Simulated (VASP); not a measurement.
Al: single point with PBE

The system is Al, a slab with vacuum.

```
CELL_PARAMETERS angstrom
5.71342 0.00000 0.00000
0.00000 5.71342 0.00000
0.00000 0.00000 18.06000
ATOMIC_POSITIONS crystal
Al 0.00000 0.00000 0.33223
Al 0.25000 0.25000 0.44408
Al 0.00000 0.00000 0.55592
Al 0.25000 0.25000 0.66777
Al 0.00000 0.50000 0.33223
Al 0.25000 0.75000 0.44408
Al 0.00000 0.50000 0.55592
Al 0.25000 0.75000 0.66777
Al 0.50000 0.00000 0.33223
Al 0.75000 0.25000 0.44408
Al 0.50000 0.00000 0.55592
Al 0.75000 0.25000 0.66777
Al 0.50000 0.50000 0.33223
Al 0.75000 0.75000 0.44408
Al 0.50000 0.50000 0.55592
Al 0.75000 0.75000 0.66777
```

```
Program             : VASP 6.6.1
Task                : single point
Functional          : PBE
Potentials or basis : VASP PAW PBE potentials, release 64 (Al)
Cutoff              : 400 eV
k mesh              : 3 × 3 × 1
Occupations         : fermi-dirac, width 0.1 eV
Spin                : no spin polarisation
```

```yaml
Largest_force: 0.255 eV/Å
Band_gap_on_the_k_mesh: zero (filled and empty bands touch)
```

Forces in eV/Å, atoms in the order of the input:
```
Al   0.000  0.000  0.105
Al   0.000  0.000 -0.255
Al   0.000  0.000  0.255
Al   0.000  0.000 -0.105
Al   0.000  0.000  0.105
Al   0.000  0.000 -0.255
Al   0.000  0.000  0.255
Al   0.000  0.000 -0.105
Al   0.000  0.000  0.105
Al   0.000  0.000 -0.255
Al   0.000  0.000  0.255
Al   0.000  0.000 -0.105
Al   0.000  0.000  0.105
Al   0.000  0.000 -0.255
Al   0.000  0.000  0.255
Al   0.000  0.000 -0.105
```

Levels at points of the mesh, in eV from the Fermi level:
```
           k point  band 20  band 21  band 22  band 23  band 24  band 25  band 26  band 27  band 28  band 29
(0.00, 0.00, 0.00)    -1.23    -1.23    -1.19    -1.19    -0.02    -0.02    -0.02    -0.02     0.28     0.28
```

It took 120 s on 1 thread of Intel(R) Xeon(R) Processor (Emerald Rapids), on a shared host, peak memory 0.46 GiB.

Caveat: the k points lie up to 0.37 Å⁻¹ apart; there is no dipole correction, which matters where the two faces differ.
